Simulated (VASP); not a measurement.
A run of VASP 6.6.1 is set up as follows.

Contents of INCAR:

```
SYSTEM = PbSe2
  PREC = Accurate
  ENCUT = 500
  EDIFF = 1E-6
  ISMEAR = -1
  SIGMA = 0.02
  LREAL = .False.
  LASPH = .True.
  NELM = 120
  ALGO = Normal
  ISIF = 2
  LWAVE = .False.
  LCHARG = .False.
  GGA = PE
  NBANDS = 20
  GGA_COMPAT = .False.
```

The input KPOINTS:

```
regular mesh
0
Gamma
  4 4 4
  0 0 0
```

Contents of POSCAR:

```
PbSe2
1.0
    0.0000000000      3.5363334643      3.5363334643
    3.5363334643      0.0000000000      3.5363334643
    3.5363334643      3.5363334643      0.0000000000
Pb Se
1 2
Direct
    0.0000000000      0.0000000000      0.0000000000
    0.2500000000      0.2500000000      0.2500000000
    0.7500000000      0.7500000000      0.7500000000
```

Potentials or basis: VASP PAW PBE potentials, release 64 (Pb_d, Se).

The run is started by

```bash
$ cat potpaw_PBE.64/Pb_d/POTCAR potpaw_PBE.64/Se/POTCAR > POTCAR
$ mpirun -np 1 vasp_std > vasp.out
```

**Question.** Estimate the pressure.

**Answer.** 1.3 GPa.

**Question.** What does it give for the band gap on the k mesh?

**Answer.** Zero (bands 13 and 14 overlap by 1.47 eV).

Caveat: the k points lie up to 0.38 Å⁻¹ apart, too coarse for converged energies and pressures of a metal; the structure was generated, so it needn't be the stable form of PbSe2; spin-orbit coupling is left out, which moves the levels of the heavy elements.

Timing: the PBE single point behind this (3 atoms in its input) took 12 s of wall time on one MPI rank of Intel Xeon 8481C. The host was shared with other jobs.
